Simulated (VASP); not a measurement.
# CdSe (F-43m) in VASP: single point with PBE

Aim: the single point of CdSe with PBE.

Program: VASP 6.6.1. These are calculated values, not measurements. Logs are shortened: lines on timing, memory, paths and dates and some standing lists are left out, and cuts for length are marked.

## Step 1: The cell of the first run

Symmetry: F-43m, No. 216, cubic system. Conventional cell: a = 6.141 Å, b = 6.141 Å, c = 6.141 Å, α = 90.00°, β = 90.00°, γ = 90.00°. Within 3.5 Å of Cd (site symmetry -43m) lie 4 Se at 2.66 Å. Within 3.5 Å of Se (site symmetry -43m) lie 4 Cd at 2.66 Å.

## Step 2: Single point, PBE

INCAR reads:

```
SYSTEM = CdSe
PREC = Accurate ; ENCUT = 500
EDIFF = 1E-6 ; ISMEAR = 0
SIGMA = 0.1 ; LREAL = .False.
LASPH = .True. ; NELM = 120
ALGO = Normal ; ISIF = 2
LWAVE = .False. ; LCHARG = .False.
GGA = PE ; NBANDS = 16
GGA_COMPAT = .False.
```

KPOINTS reads:

```
Automatic mesh
0
Gamma
  6 6 6
  0 0 0
```

POSCAR reads:

```
CdSe
1.0
    0.0000000000      3.0702712000      3.0702712000
    3.0702712000      0.0000000000      3.0702712000
    3.0702712000      3.0702712000      0.0000000000
Cd Se
1 1
Direct
    0.0000000000      0.0000000000      0.0000000000
    0.2500000000      0.2500000000      0.2500000000
```

Potentials or basis: VASP PAW PBE potentials, release 64 (Cd, Se).

Started as:

```sh
> cat potpaw_PBE.64/Cd/POTCAR potpaw_PBE.64/Se/POTCAR > POTCAR
> mpirun -np 1 vasp_std > vasp.out
```

OUTCAR:

```text
SYSTEM = CdSe
   PREC = Accurate
   ENCUT = 500
   EDIFF = 1E-6
   ISMEAR = 0
   LREAL = .False.
   LASPH = .True.
   NELM = 120
   ISIF = 2
   GGA = PE

 ion  position               nearest neighbor table
   1  0.000  0.000  0.000-   2 2.66   2 2.66   2 2.66   2 2.66
   2  0.250  0.250  0.250-   1 2.66   1 2.66   1 2.66   1 2.66

  LATTYP: Found a face centered cubic cell.
 ALAT       =     6.1405424000

  Lattice vectors:

 A1 = (   0.0000000000,   3.0702712000,   3.0702712000)
 A2 = (   3.0702712000,   0.0000000000,   3.0702712000)
 A3 = (   3.0702712000,   3.0702712000,   0.0000000000)

Analysis of symmetry for initial positions (statically):
=====================================================================
 Subroutine PRICEL returns:
 Original cell was already a primitive cell.

 Routine SETGRP: Setting up the symmetry group for a
 face centered cubic supercell.

 Subroutine GETGRP returns: Found 24 space group operations
 (whereof 24 operations were pure point group operations)
 out of a pool of 48 trial point group operations.

The static configuration has the point symmetry T_d .

Analysis of symmetry for dynamics (positions and initial velocities):
=====================================================================
 Subroutine PRICEL returns:
 Original cell was already a primitive cell.

 Routine SETGRP: Setting up the symmetry group for a
 face centered cubic supercell.

 Subroutine GETGRP returns: Found 24 space group operations
 (whereof 24 operations were pure point group operations)
 out of a pool of 48 trial point group operations.

The dynamic configuration has the point symmetry T_d .

 Subroutine INISYM returns: Found 24 space group operations
 (whereof 24 operations are pure point group operations),
 and found     1 'primitive' translations

----------------------------------------------------------------------------------------

                                     Primitive cell

  volume of cell :      57.8842

  direct lattice vectors                    reciprocal lattice vectors
     0.000000000  3.070271200  3.070271200    -0.162852063  0.162852063  0.162852063
     3.070271200  0.000000000  3.070271200     0.162852063 -0.162852063  0.162852063
     3.070271200  3.070271200  0.000000000     0.162852063  0.162852063 -0.162852063

  length of vectors
     4.342019171  4.342019171  4.342019171     0.282068048  0.282068048  0.282068048

  position of ions in fractional coordinates (direct lattice)
     0.000000000  0.000000000  0.000000000
     0.250000000  0.250000000  0.250000000

  ion indices of the primitive-cell ions
   primitive index   ion index
                 1           1
                 2           2

----------------------------------------------------------------------------------------

 KPOINTS: Automatic mesh

Automatic generation of k-mesh.
 Grid dimensions read from file:
 generate k-points for:    6    6    6

 Generating k-lattice:

  Cartesian coordinates                     Fractional coordinates (reciprocal lattice)
    -0.027142011  0.027142011  0.027142011     0.166666667  0.000000000  0.000000000
     0.027142011 -0.027142011  0.027142011     0.000000000  0.166666667  0.000000000
     0.027142011  0.027142011 -0.027142011     0.000000000  0.000000000  0.166666667

  Length of vectors
     0.047011341  0.047011341  0.047011341

  Shift w.r.t. Gamma in fractional coordinates (k-lattice)
     0.000000000  0.000000000  0.000000000

 Subroutine IBZKPT returns following result:
 ===========================================

 Found     16 irreducible k-points:

 Following reciprocal coordinates:
            Coordinates               Weight
  0.000000  0.000000  0.000000      1.000000
  0.166667  0.000000  0.000000      8.000000
  0.333333  0.000000  0.000000      8.000000
  0.500000  0.000000  0.000000      4.000000
  0.166667  0.166667  0.000000      6.000000
  0.333333  0.166667  0.000000     24.000000
[... 8 lines left out ...]
 -0.333333  0.333333  0.166667     24.000000
 -0.333333  0.500000  0.166667     12.000000
   k-points           NKPTS =     16   k-points in BZ     NKDIM =     16   number of bands    NBANDS=     16
   number of dos      NEDOS =    301   number of ions     NIONS =      2
   total plane-waves  NPLWV =  32768
   dimension x,y,z NGX =    32 NGY =   32 NGZ =   32
   dimension x,y,z NGXF=    64 NGYF=   64 NGZF=   64
   ions per type =               1   1
   NGX,Y,Z   is equivalent  to a cutoff of  12.25, 12.25, 12.25 a.u.
   NGXF,Y,Z  is equivalent  to a cutoff of  24.50, 24.50, 24.50 a.u.
 SYSTEM =  CdSe
   PREC   = accura    normal or accurate (medium, high low for compatibility)
   ISTART =      0    job   : 0-new  1-cont  2-samecut
   ICHARG =      2    charge: 1-file 2-atom 10-const
   ISPIN  =      1    spin polarized calculation?
   LNONCOLLINEAR =      F non collinear calculations
   LSORBIT =      F    spin-orbit coupling
   LASPH  =      T    aspherical Exc in radial PAW
   ENCUT  =  500.0 eV  36.75 Ry    6.06 a.u.   7.92  7.92  7.92*2*pi/ulx,y,z
   NELM   =    120;   NELMIN=  2; NELMDL= -5     # of ELM steps
   EDIFF  = 0.1E-05   stopping-criterion for ELM
   LREAL  =      F    real-space projection
[... 7 lines left out ...]
   TEBEG  =    0.0;   TEEND  =   0.0 temperature during run
   PSTRESS=    0.0 pullay stress
   NELECT =      18.0000    total number of electrons
   NUPDOWN=      -1.0000    fix difference up-down
   EMIN   =  10.00;   EMAX   =-10.00  energy-range for DOS
   EFERMI =   0.00;   METHOD = LEGACY
   ISMEAR =     0;   SIGMA  =   0.10  broadening in eV -4-tet -1-fermi 0-gaus
   EFERMI_NEDOS =   21; number of points for ismear=-14 and -15
   IALGO  =     38    algorithm
   IMIX   =      4    mixing-type and parameters
     AMIX     =   0.40;   BMIX     =  1.00
     AMIX_MAG =   1.60;   BMIX_MAG =  1.00
  volume/ion in A,a.u.               =      28.94       195.31
  Fermi-wavevector in a.u.,A,eV,Ry     =   1.109121  2.095935 16.737199  1.230149
  Thomas-Fermi vector in A             =   2.245657
   LORBIT       =      0    0 simple, 1 ext, 2 COOP (PROOUT), +10 PAW based schemes
   GGA     = PE    functional components
   LHFCALC =     F    Hartree Fock is set to
   AEXX    =    0.0000 exact exchange contribution
   IVDW    =     0    specifies the selected vdW correction
   LEPSILON=     F    determine dielectric tensor
   LRPA    =     F    only Hartree local field effects (RPA)
 non-spin polarized calculation
 Gauss-broadening in eV      SIGMA  =   0.10
  energy-cutoff  :      500.00
  volume of cell :       57.88
 maximum number of plane-waves:      1484
   NGX = 15   NGY = 15   NGZ = 15

 number of electron      18.0000008 magnetization

 Free energy of the ion-electron system (eV)
  ---------------------------------------------------
  ext. energy  EPLUGINS =         0.00000000
  ---------------------------------------------------
  free energy    TOTEN  =        -5.48651880 eV

  energy without entropy =       -5.48651830  energy(sigma->0) =       -5.48651855

 E-fermi :   1.0054     XC(G=0):  -8.7551

 val. band max:        0.7221543471   @ k =   0.0000   0.0000   0.0000
 cond. band min:       1.2697525566   @ k =   0.0000   0.0000   0.0000
 fundamental gap:      0.5475982095
 Fermi energy:         1.0054170893

 k-point     1 :       0.0000    0.0000    0.0000
  band No.  band energies     occupation
      1     -11.7143      2.00000
      2      -7.1235      2.00000
      3      -7.1235      2.00000
      4      -7.1235      2.00000
      5      -6.7794      2.00000
      6      -6.7794      2.00000
[... 8 lines left out ...]
     15      11.7547      0.00000
     16      11.7547      0.00000

 k-point     2 :       0.1667    0.0000    0.0000
  band No.  band energies     occupation
      1     -11.6285      2.00000
      2      -7.0969      2.00000
      3      -7.0969      2.00000
      4      -7.0387      2.00000
      5      -6.7801      2.00000
      6      -6.7801      2.00000
[... 8 lines left out ...]
     15      10.8140      0.00000
     16      11.1771      0.00000

 k-point     3 :       0.3333    0.0000    0.0000
  band No.  band energies     occupation
      1     -11.4542      2.00000
      2      -7.0526      2.00000
      3      -7.0526      2.00000
      4      -6.7701      2.00000
      5      -6.7701      2.00000
      6      -6.7566      2.00000
[... 8 lines left out ...]
     15      11.2277      0.00000
     16      11.2277      0.00000

 k-point     4 :       0.5000    0.0000    0.0000
  band No.  band energies     occupation
      1     -11.3664      2.00000
      2      -7.0366      2.00000
      3      -7.0366      2.00000
      4      -6.7576      2.00000
      5      -6.7576      2.00000
      6      -6.5052      2.00000
[... 8 lines left out ...]
     15      12.7716      0.00000
     16      12.7716      0.00000

 k-point     5 :       0.1667    0.1667    0.0000
  band No.  band energies     occupation
      1     -11.6001      2.00000
      2      -7.0694      2.00000
      3      -7.0694      2.00000
      4      -7.0493      2.00000
      5      -6.7947      2.00000
      6      -6.7659      2.00000
[... 8 lines left out ...]
     15      11.9919      0.00000
     16      12.2968      0.00000

 k-point     6 :       0.3333    0.1667    0.0000
  band No.  band energies     occupation
      1     -11.4559      2.00000
      2      -7.0378      2.00000
      3      -7.0177      2.00000
      4      -6.8789      2.00000
      5      -6.7542      2.00000
      6      -6.7530      2.00000
[... 8 lines left out ...]
     15      12.1542      0.00000
     16      12.4703      0.00000
[... 115 lines left out ...]
 k-point    13 :       0.5000    0.5000    0.0000
  band No.  band energies     occupation
      1     -11.2568      2.00000
      2      -6.9423      2.00000
      3      -6.8833      2.00000
      4      -6.8833      2.00000
      5      -6.7255      2.00000
      6      -6.4438      2.00000
[... 8 lines left out ...]
     15      13.0753      0.00000
     16      13.9849      0.00000

 k-point    14 :       0.5000    0.3333    0.1667
  band No.  band energies     occupation
      1     -11.3416      2.00000
      2      -6.9885      2.00000
      3      -6.9803      2.00000
      4      -6.8399      2.00000
      5      -6.7548      2.00000
      6      -6.5529      2.00000
[... 8 lines left out ...]
     15      12.7357      0.00000
     16      13.6889      0.00000

 k-point    15 :      -0.3333    0.3333    0.1667
  band No.  band energies     occupation
      1     -11.2850      2.00000
      2      -6.9817      2.00000
      3      -6.9565      2.00000
      4      -6.8078      2.00000
      5      -6.7687      2.00000
      6      -6.3809      2.00000
[... 8 lines left out ...]
     15      12.5239      0.00000
     16      13.6063      0.00000

 k-point    16 :      -0.3333    0.5000    0.1667
  band No.  band energies     occupation
      1     -11.2574      2.00000
      2      -6.9486      2.00000
      3      -6.9333      2.00000
      4      -6.8367      2.00000
      5      -6.7536      2.00000
      6      -6.3572      2.00000
[... 8 lines left out ...]
     15      13.4473      0.00000
     16      13.5582      0.00000

------------------------ aborting loop because EDIFF is reached ----------------------------------------

  FORCE on cell =-STRESS in cart. coord.  units (eV):
  Direction    XX          YY          ZZ          XY          YZ          ZX
  --------------------------------------------------------------------------------------
  -------------------------------------------------------------------------------------
  Total        0.5700700      0.5700700      0.5700700      0.0000000      0.0000000     -0.0000000
  in kB       15.7789663     15.7789663     15.7789663      0.0000000      0.0000000     -0.0000000
  external PRESSURE =      15.7789663 kB  Pullay stress =       0.0000000 kB

 VOLUME and BASIS-vectors are now :
 -----------------------------------------------------------------------------
  energy-cutoff  :      500.00
  volume of cell :       57.88
      direct lattice vectors                 reciprocal lattice vectors
     0.000000000  3.070271200  3.070271200    -0.162852063  0.162852063  0.162852063
     3.070271200  0.000000000  3.070271200     0.162852063 -0.162852063  0.162852063
     3.070271200  3.070271200  0.000000000     0.162852063  0.162852063 -0.162852063

 POSITION                                       TOTAL-FORCE (eV/Angst)
 -----------------------------------------------------------------------------------
      0.00000      0.00000      0.00000        -0.000000     -0.000000     -0.000000
      1.53514      1.53514      1.53514         0.000000      0.000000      0.000000
 -----------------------------------------------------------------------------------
    total drift:                                0.000000      0.000000      0.000000

  FREE ENERGIE OF THE ION-ELECTRON SYSTEM (eV)
  ---------------------------------------------------
  free  energy   TOTEN  =        -5.4865188010 eV

  energy  without entropy=       -5.4865183031  energy(sigma->0) =       -5.48651855
```

Wall time 12 s (1 thread of Intel Xeon 8481C, shared host); peak memory 0.18 GiB.

Results:

```yaml
Free_energy: -5.4865 eV
Pressure: 1.6 GPa
Band_gap_on_the_k_mesh: 0.55 eV
```

Caveat: semilocal functionals underestimate gaps, and a narrow one can read as zero.
